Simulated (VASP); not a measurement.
# Al36H in VASP: single point with PBE+D3(BJ)

Aim: the single point of Al36H with PBE+D3(BJ).

Program: VASP 6.6.1. These are calculated values, not measurements. Logs are shortened: lines on timing, memory, paths and dates and some standing lists are left out, and cuts for length are marked.

## (1) The cell of the first run

The cell holds a slab with vacuum, 37 atoms: a = 5.629 Å, b = 5.629 Å, c = 35.807 Å, α = 90.00°, β = 90.00°, γ = 120.00°.

## (2) Single point, PBE+D3(BJ)

INCAR

```
  PREC = Accurate
  ENCUT = 520
  EDIFF = 1E-6
  ISMEAR = 0
  SIGMA = 0.1
  LREAL = Auto
  LASPH = True
  NELM = 80
  ALGO = Fast
  ISIF = 2
  LWAVE = False
  LCHARG = False
  LDIPOL = True
  IDIPOL = 3
  DIPOL = 0.5 0.5 0.378
  GGA = PE
  IVDW = 12
  NBANDS = 78
```

KPOINTS

```
Automatic mesh
0
Gamma
  6 6 1
```

POSCAR

```
Al36H
1.0
    5.6288445221      0.0000000000      0.0000000000
   -2.8144222610      4.8747223501      0.0000000000
    0.0000000000      0.0000000000     35.8073562139
Al H
36 1
Direct
    0.1666666667      0.3333333333      0.1117088895
    0.1666666667      0.8333333333      0.1117088895
    0.6666666667      0.3333333333      0.1117088895
    0.6666666667      0.8333333333      0.1117088895
    0.0000000000      0.0000000000      0.1762280837
    0.0000000000      0.5000000000      0.1762280837
    0.5000000000      0.0000000000      0.1762280837
    0.5000000000      0.5000000000      0.1762280837
    0.3333333333      0.1666666667      0.2407472780
    0.3333333333      0.6666666667      0.2407472780
    0.8333333333      0.1666666667      0.2407472780
    0.8333333333      0.6666666667      0.2407472780
    0.0000000000      0.0000000000      0.3052664723
    0.0000000000      0.5000000000      0.3052664723
    0.5000000000      0.0000000000      0.3052664723
    0.5000000000      0.5000000000      0.3052664723
    0.1666666667      0.3333333333      0.3692823671
    0.1666666667      0.8333333333      0.3692823671
    0.6666666667      0.3333333333      0.3692823671
    0.6666666667      0.8333333333      0.3692823671
    0.0000000000      0.0000000000      0.4332765596
    0.0000000000      0.5000000000      0.4332765596
    0.5000000000      0.0000000000      0.4332765596
    0.5000000000      0.5000000000      0.4332765596
    0.3333333333      0.1666666667      0.4981718464
    0.3333333333      0.6666666667      0.4981718464
    0.8333333333      0.1666666667      0.4981718464
    0.8333333333      0.6666666667      0.4981718464
    0.0000000000      0.0000000000      0.5626837009
    0.0000000000      0.5000000000      0.5626837009
    0.5000000000      0.0000000000      0.5626837009
    0.5000000000      0.5000000000      0.5626837009
    0.1666666667      0.3333333333      0.6285679423
    0.1666666667      0.8333333333      0.6285679423
    0.6666666667      0.3333333333      0.6285679423
    0.6666666667      0.8333333333      0.6285679423
    0.1666666667      0.4166666667      0.6983859982
```

Potentials or basis: VASP PAW PBE potentials, release 64 (Al, H).

Run with:

```console
> cat potpaw_PBE.64/Al/POTCAR potpaw_PBE.64/H/POTCAR > POTCAR
> mpirun -np 1 vasp_std > vasp.out
```

OUTCAR:

```text
PREC = Accurate
   ENCUT = 520
   EDIFF = 1E-6
   ISMEAR = 0
   LREAL = Auto
   LASPH = True
   NELM = 80
   ISIF = 2
   GGA = PE
   IVDW = 12
 IVDW          = 12

 ion  position               nearest neighbor table
   1  0.167  0.333  0.112-   2 2.81   2 2.81   3 2.81   3 2.81   4 2.81   4 2.81   5 2.82   8 2.82
                             6 2.82
   2  0.167  0.833  0.112-   1 2.81   1 2.81   4 2.81   4 2.81   3 2.81   3 2.81   6 2.82   7 2.82
                             5 2.82
   3  0.667  0.333  0.112-   4 2.81   4 2.81   1 2.81   1 2.81   2 2.81   2 2.81   7 2.82   6 2.82
                             8 2.82
   4  0.667  0.833  0.112-   3 2.81   3 2.81   2 2.81   2 2.81   1 2.81   1 2.81   8 2.82   5 2.82
                             7 2.82
   5  0.000  0.000  0.176-   6 2.81   6 2.81   7 2.81   7 2.81   8 2.81   8 2.81   1 2.82   4 2.82
                             2 2.82  12 2.82   9 2.82  11 2.82
   6  0.000  0.500  0.176-   5 2.81   5 2.81   8 2.81   8 2.81   7 2.81   7 2.81   2 2.82   3 2.82
                             1 2.82  11 2.82  10 2.82  12 2.82
   7  0.500  0.000  0.176-   8 2.81   8 2.81   5 2.81   5 2.81   6 2.81   6 2.81   3 2.82   2 2.82
                             4 2.82  10 2.82  11 2.82   9 2.82
   8  0.500  0.500  0.176-   7 2.81   7 2.81   6 2.81   6 2.81   5 2.81   5 2.81   4 2.82   1 2.82
                             3 2.82   9 2.82  12 2.82  10 2.82
   9  0.333  0.167  0.241-  10 2.81  10 2.81  11 2.81  11 2.81  12 2.81  12 2.81  16 2.82   8 2.82
[... 40 lines left out ...]
                            27 2.82  33 2.86  36 2.86  34 2.86
  30  0.000  0.500  0.563-  29 2.81  29 2.81  32 2.81  32 2.81  31 2.81  31 2.81  27 2.82  26 2.82
                            28 2.82  34 2.86  35 2.86  33 2.86
  31  0.500  0.000  0.563-  32 2.81  32 2.81  29 2.81  29 2.81  30 2.81  30 2.81  26 2.82  27 2.82
                            25 2.82  35 2.86  34 2.86  36 2.86
  32  0.500  0.500  0.563-  31 2.81  31 2.81  30 2.81  30 2.81  29 2.81  29 2.81  25 2.82  28 2.82
                            26 2.82  36 2.86  33 2.86  35 2.86
  33  0.167  0.333  0.629-  34 2.81  34 2.81  35 2.81  35 2.81  36 2.81  36 2.81  29 2.86  32 2.86
                            30 2.86
  34  0.167  0.833  0.629-  33 2.81  33 2.81  36 2.81  36 2.81  35 2.81  35 2.81  30 2.86  31 2.86
                            29 2.86
  35  0.667  0.333  0.629-  36 2.81  36 2.81  33 2.81  33 2.81  34 2.81  34 2.81  31 2.86  30 2.86
                            32 2.86
  36  0.667  0.833  0.629-  35 2.81  35 2.81  34 2.81  34 2.81  33 2.81  33 2.81  32 2.86  29 2.86
                            31 2.86
  37  0.167  0.417  0.698-

  LATTYP: Found a hexagonal cell.
 ALAT       =     5.6288445221
 C/A-ratio  =     6.3614043830

  Lattice vectors:

 A1 = (   5.6288445221,   0.0000000000,   0.0000000000)
 A2 = (  -2.8144222610,   4.8747223501,   0.0000000000)
 A3 = (   0.0000000000,   0.0000000000,  35.8073562139)

Analysis of symmetry for initial positions (statically):
=====================================================================
 Subroutine PRICEL returns:
 Original cell was already a primitive cell.

 Routine SETGRP: Setting up the symmetry group for a
 hexagonal supercell.

 Subroutine GETGRP returns: Found  1 space group operations
 (whereof  1 operations were pure point group operations)
 out of a pool of 24 trial point group operations.

The static configuration has the point symmetry C_1 .

Analysis of symmetry for dynamics (positions and initial velocities):
=====================================================================
 Subroutine PRICEL returns:
 Original cell was already a primitive cell.

 Routine SETGRP: Setting up the symmetry group for a
 hexagonal supercell.

 Subroutine GETGRP returns: Found  1 space group operations
 (whereof  1 operations were pure point group operations)
 out of a pool of 24 trial point group operations.

The dynamic configuration has the point symmetry C_1 .

 Subroutine INISYM returns: Found  1 space group operations
 (whereof  1 operations are pure point group operations),
 and found     1 'primitive' translations

----------------------------------------------------------------------------------------

                                     Primitive cell

  volume of cell :     982.5200

  direct lattice vectors                    reciprocal lattice vectors
     5.628844522  0.000000000  0.000000000     0.177656355  0.102569944  0.000000000
    -2.814422261  4.874722350  0.000000000     0.000000000  0.205139889  0.000000000
     0.000000000  0.000000000 35.807356214     0.000000000  0.000000000  0.027927222

  length of vectors
     5.628844522  5.628844522 35.807356214     0.205139889  0.205139889  0.027927222

  position of ions in fractional coordinates (direct lattice)
     0.166666667  0.333333333  0.111708890
[... 84 lines left out ...]

 Generating k-lattice:

  Cartesian coordinates                     Fractional coordinates (reciprocal lattice)
     0.029609392  0.017094991  0.000000000     0.166666667  0.000000000  0.000000000
     0.000000000  0.034189981  0.000000000     0.000000000  0.166666667  0.000000000
     0.000000000  0.000000000  0.027927222     0.000000000  0.000000000  1.000000000

  Length of vectors
     0.034189981  0.034189981  0.027927222

  Shift w.r.t. Gamma in fractional coordinates (k-lattice)
     0.000000000  0.000000000  0.000000000

 Subroutine IBZKPT returns following result:
 ===========================================

 Found     20 irreducible k-points:

 Following reciprocal coordinates:
            Coordinates               Weight
  0.000000  0.000000  0.000000      1.000000
  0.166667  0.000000  0.000000      2.000000
  0.000000  0.166667  0.000000      2.000000
 -0.166667  0.166667  0.000000      2.000000
  0.333333 -0.000000  0.000000      2.000000
  0.000000  0.333333  0.000000      2.000000
[... 12 lines left out ...]
  0.500000 -0.166667  0.000000      2.000000
  0.333333  0.333333  0.000000      2.000000
   k-points           NKPTS =     20   k-points in BZ     NKDIM =     20   number of bands    NBANDS=     78
   number of dos      NEDOS =    301   number of ions     NIONS =     37
   total plane-waves  NPLWV = 476280
   dimension x,y,z NGX =    42 NGY =   42 NGZ =  270
   dimension x,y,z NGXF=    84 NGYF=   84 NGZF=  540
   ions per type =              36   1
   NGX,Y,Z   is equivalent  to a cutoff of  12.40, 12.40, 12.54 a.u.
   NGXF,Y,Z  is equivalent  to a cutoff of  24.81, 24.81, 25.07 a.u.
 SYSTEM =  unknown system
   PREC   = accura    normal or accurate (medium, high low for compatibility)
   ISTART =      0    job   : 0-new  1-cont  2-samecut
   ICHARG =      2    charge: 1-file 2-atom 10-const
   ISPIN  =      1    spin polarized calculation?
   LNONCOLLINEAR =      F non collinear calculations
   LSORBIT =      F    spin-orbit coupling
   LASPH  =      T    aspherical Exc in radial PAW
   ENCUT  =  520.0 eV  38.22 Ry    6.18 a.u.  10.47 10.47 66.58*2*pi/ulx,y,z
   NELM   =     80;   NELMIN=  2; NELMDL= -5     # of ELM steps
   EDIFF  = 0.1E-05   stopping-criterion for ELM
   LREAL  =      T    real-space projection
   EDIFFG = 0.1E-04   stopping-criterion for IOM
   NSW    =      0    number of steps for IOM
   IBRION =     -1    ionic relax: 0-MD 1-quasi-New 2-CG
   NFREE  =      0    steps in history (QN), initial steepest desc. (CG)
   ISIF   =      2    stress and relaxation
   ISYM   =      2    0-nonsym 1-usesym 2-fastsym
   POTIM  = 0.5000    time-step for ionic-motion
   TEBEG  =    0.0;   TEEND  =   0.0 temperature during run
   PSTRESS=    0.0 pullay stress
   NELECT =     109.0000    total number of electrons
   NUPDOWN=      -1.0000    fix difference up-down
   EMIN   =  10.00;   EMAX   =-10.00  energy-range for DOS
   EFERMI =   0.00;   METHOD = LEGACY
   ISMEAR =     0;   SIGMA  =   0.10  broadening in eV -4-tet -1-fermi 0-gaus
   EFERMI_NEDOS =   21; number of points for ismear=-14 and -15
   IALGO  =     68    algorithm
   IMIX   =      4    mixing-type and parameters
     AMIX     =   0.40;   BMIX     =  1.00
     AMIX_MAG =   1.60;   BMIX_MAG =  1.00
  volume/ion in A,a.u.               =      26.55       179.20
  Fermi-wavevector in a.u.,A,eV,Ry     =   0.786629  1.486513  8.419080  0.618785
  Thomas-Fermi vector in A             =   1.891206
   LORBIT       =      0    0 simple, 1 ext, 2 COOP (PROOUT), +10 PAW based schemes
   GGA     = PE    functional components
   LHFCALC =     F    Hartree Fock is set to
   AEXX    =    0.0000 exact exchange contribution
   IVDW    =    12    specifies the selected vdW correction
   LEPSILON=     F    determine dielectric tensor
   LRPA    =     F    only Hartree local field effects (RPA)
 non-spin polarized calculation
 RMM-DIIS sequential band-by-band and
 Gauss-broadening in eV      SIGMA  =   0.10
  energy-cutoff  :      520.00
  volume of cell :      982.52
 maximum number of plane-waves:     26569
 NGX is ok and might be reduce to    42

 dipolmoment           0.000000      0.000000     -0.114103 electrons x Angstroem

 number of electron     109.0000001 magnetization

 dipolmoment           0.000000      0.000000      0.232962 electrons x Angstroem

 Free energy of the ion-electron system (eV)
  ---------------------------------------------------
  ext. energy  EPLUGINS =         0.00000000
  ---------------------------------------------------
  free energy    TOTEN  =      -133.20274725 eV

  energy without entropy =     -133.12549585  energy(sigma->0) =     -133.16412155

 E-fermi :   2.9175     XC(G=0):  -6.6313

 val. band max:        2.9139371196   @ k =  -0.1667   0.1667   0.0000
 cond. band min:       2.9315197188   @ k =   0.1667   0.1667   0.0000
 fundamental gap:      0.0175825992
 Fermi energy:         2.9174617029

 k-point     1 :       0.0000    0.0000    0.0000
  band No.  band energies     occupation
      1      -8.3876      2.00000
      2      -8.1235      2.00000
      3      -7.7371      2.00000
      4      -7.1840      2.00000
      5      -6.5041      2.00000
      6      -5.6905      2.00000
[... 1369 lines left out ...]
     65       5.5287      0.00000
     66       5.5301      0.00000
 [bands above 66 left out]

------------------------ aborting loop because EDIFF is reached ----------------------------------------

 vacuum level on the upper side and lower side of the slab       (xc-potential included)         0.694        -0.772

 Edisp (eV)  -11.28020

 E8    (eV) :    -5.1098

  FORCE on cell =-STRESS in cart. coord.  units (eV):
  Direction    XX          YY          ZZ          XY          YZ          ZX
  --------------------------------------------------------------------------------------
  -------------------------------------------------------------------------------------
  Total      -3.53611    -3.59653    -3.32780     0.11334    -0.39700     0.24411
  in kB      -5.76626    -5.86479    -5.42658     0.18482    -0.64739     0.39806
  external pressure =       -5.69 kB  Pullay stress =        0.00 kB

 VOLUME and BASIS-vectors are now :
 -----------------------------------------------------------------------------
  energy-cutoff  :      520.00
  volume of cell :      982.52
      direct lattice vectors                 reciprocal lattice vectors
     5.628844522  0.000000000  0.000000000     0.177656355  0.102569944  0.000000000
    -2.814422261  4.874722350  0.000000000     0.000000000  0.205139889  0.000000000
     0.000000000  0.000000000 35.807356214     0.000000000  0.000000000  0.027927222

 POSITION                                       TOTAL-FORCE (eV/Angst)
 -----------------------------------------------------------------------------------
      0.00000      1.62491      4.00000        -0.007431      0.011335     -0.110699
     -1.40721      4.06227      4.00000         0.004288     -0.014285     -0.102940
      2.81442      1.62491      4.00000         0.008099      0.007785     -0.101217
      1.40721      4.06227      4.00000        -0.004630     -0.004971     -0.104413
      0.00000      0.00000      6.31026        -0.002268      0.047834      0.111275
     -1.40721      2.43736      6.31026         0.049056     -0.020187      0.095882
[... 29 lines left out ...]
      1.40721      4.06227     22.50736         0.003571      0.018424     -0.010087
     -0.23454      2.03113     25.00736         0.096835     -0.164428     -1.563606
 -----------------------------------------------------------------------------------
    total drift:                                0.000010      0.000003     -0.055419

  FREE ENERGIE OF THE ION-ELECTRON SYSTEM (eV)
  ---------------------------------------------------
  free  energy   TOTEN  =      -144.4829493876 eV

  energy  without entropy=     -144.4056979911  energy(sigma->0) =     -144.44432369

 vacuum level on the upper side and lower side of the slab         8.508         6.974
```

Wall time 58 min (1 thread of Oxide Virtual Turin-like, shared host); peak memory 1.4 GiB.

What came out:

```yaml
Free_energy: -144.4829 eV
Largest_force: 1.575 eV/Å
Band_gap_on_the_k_mesh: zero (an odd number of electrons rules out a gap without spin polarisation)
Dispersion_energy_per_atom: -0.305 eV
```

Forces on the atoms (eV/Å):
```
Al  -0.007  0.011 -0.111
Al   0.004 -0.014 -0.103
Al   0.008  0.008 -0.101
Al  -0.005 -0.005 -0.104
Al  -0.002  0.048  0.111
Al   0.049 -0.020  0.096
Al   0.003 -0.011  0.134
Al  -0.049 -0.018  0.107
Al  -0.019  0.015 -0.023
Al  -0.007 -0.031 -0.023
Al   0.019  0.022 -0.021
Al   0.007 -0.009 -0.022
Al  -0.005  0.014  0.011
Al   0.026 -0.004  0.036
Al   0.005 -0.012 -0.010
Al  -0.024  0.002  0.022
Al  -0.009  0.015  0.037
Al   0.005 -0.017 -0.007
Al   0.009  0.007 -0.016
Al  -0.002 -0.007 -0.004
Al  -0.007  0.033  0.008
Al   0.040 -0.016 -0.001
Al   0.002 -0.006  0.074
Al  -0.041 -0.008  0.009
Al   0.004  0.003 -0.010
Al  -0.003 -0.009 -0.048
Al   0.003  0.008 -0.028
Al  -0.004  0.012  0.029
Al   0.004 -0.024 -0.015
Al  -0.003  0.002  0.041
Al  -0.018  0.021 -0.050
Al   0.012  0.000  0.008
Al  -0.095  0.152  1.502
Al   0.008  0.014  0.040
Al  -0.006 -0.028  0.006
Al   0.004  0.018 -0.010
H    0.097 -0.164 -1.564
```

Levels at points of the mesh, in eV from the Fermi level:
```tsv
k point	band 52	band 53	band 54	band 55	band 56	band 57
(0.00, 0.00, 0.00)	-1.28	-1.28	-1.21	-0.69	-0.55	-0.55
(0.50, 0.00, 0.00)	-0.13	-0.12	-0.08	-0.04	0.28	0.44
(0.00, 0.50, 0.00)	-0.13	-0.12	-0.08	-0.04	0.28	0.44
(0.50, 0.50, 0.00)	-0.13	-0.12	-0.08	-0.05	0.28	0.44
```
